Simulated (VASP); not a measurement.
# AcB: single point with PBE

Crystal: AcB.

```
Ac B
1.0
     0.00000    2.97018    2.97018
     2.97018    0.00000    2.97018
     2.97018    2.97018    0.00000
Ac B
1 1
Direct
  0.50000 0.50000 0.50000
  0.00000 0.00000 0.00000
```

```
Program             : VASP 6.6.1
Task                : single point
Functional          : PBE
Potentials or basis : VASP PAW PBE potentials, release 64 (Ac, B)
Cutoff              : 520 eV
k mesh              : 6 × 6 × 6
Occupations         : gaussian, width 0.05 eV
Spin                : no spin polarisation
```

* Pressure: -1.8 GPa
* Band gap on the k mesh: zero (bands 7 and 8 overlap by 1.91 eV)

Levels at points of the mesh, in eV from the Fermi level:
| k point | band 3 | band 4 | band 5 | band 6 | band 7 | band 8 | band 9 | band 10 | band 11 | band 12 |
| --- | --- | --- | --- | --- | --- | --- | --- | --- | --- | --- |
| (0.00, 0.00, 0.00) | -13.77 | -13.77 | -6.67 | 1.15 | 1.15 | 1.15 | 2.24 | 2.24 | 2.24 | 4.02 |
| (0.50, 0.00, 0.00) | -13.86 | -13.86 | -3.92 | -2.71 | -0.76 | -0.76 | 3.80 | 5.19 | 5.19 | 5.53 |
| (0.50, 0.50, 0.00) | -14.12 | -14.12 | -5.81 | -0.14 | 0.75 | 1.20 | 1.20 | 5.65 | 5.71 | 5.77 |

Run time: 26 s on 1 thread of AMD EPYC 7R43 64-Core Processor (Zen 3), on a shared host, peak memory 0.15 GiB.

Caveat: spin-orbit coupling is left out, which moves the levels of the heavy elements.
